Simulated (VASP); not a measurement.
Wanted: the native input for a VASP 6.6.1 run.

- Task: single point
- Functional: r2SCAN
- Potentials or basis: VASP PAW PBE potentials, release 64 (N)
- Cutoff: 660 eV
- k mesh: 10 × 10 × 10
- Occupations: gaussian, width 0.1 eV
- Spin: no spin polarisation
- Dipole correction: no
- Further INCAR settings: ALGO = Normal; EDIFF = 1e-06; NBANDS = 8

N:

```xyz
1
Lattice="1.8892 0.0000 0.0000 0.0000 1.8892 0.0000 0.0000 0.0000 1.8892" Properties=species:S:1:pos:R:3 pbc="T T T"
N     0.0000    0.0000    0.0000
```

The input as run:

POSCAR

```
N
1.0
    1.8891879181      0.0000000000      0.0000000000
    0.0000000000      1.8891879181      0.0000000000
    0.0000000000      0.0000000000      1.8891879181
N
1
Direct
    0.0000000000      0.0000000000      0.0000000000
```

INCAR.step1

```
SYSTEM = N
PREC = Accurate
ENCUT = 660
ISMEAR = 0
SIGMA = 0.1
LREAL = .False.
LASPH = .True.
NELM = 120
NBANDS = 8
GGA = PE
ALGO = Normal
EDIFF = 1E-5
LWAVE = .True.
LCHARG = .False.
GGA_COMPAT = .False.
```

INCAR.step2

```
SYSTEM = N
PREC = Accurate
ENCUT = 660
EDIFF = 1E-6
ISMEAR = 0
SIGMA = 0.1
LREAL = .False.
LASPH = .True.
NELM = 120
ALGO = Normal
ISIF = 2
LWAVE = .False.
LCHARG = .False.
METAGGA = R2SCAN
LMIXTAU = .True.
NBANDS = 8
ISTART = 1
GGA_COMPAT = .False.
```

KPOINTS

```
Automatic mesh
0
Gamma
  10 10 10
  0 0 0
```

Potentials or basis: VASP PAW PBE potentials, release 64 (N).

Command:

```sh
$ cat potpaw_PBE.64/N/POTCAR > POTCAR
$ cp INCAR.step1 INCAR
$ mpirun -np 1 vasp_std > vasp.out
$ cp INCAR.step2 INCAR
$ mpirun -np 1 vasp_std > vasp.out
```

Results of the run:

| Quantity | Value |
| --- | --- |
| Pressure | -15.0 GPa |
| Band gap on the k mesh | zero (an odd number of electrons rules out a gap without spin polarisation) |

Caveat: the cell stands under tension; the PAW data sets were made with another functional, which shifts forces and pressure a little; an odd number of electrons without spin polarisation forces a metal; a magnetic or distorted state may lie lower.

It took 11 s on 1 thread of Intel Xeon 8481C, on a shared host, peak memory 0.11 GiB.
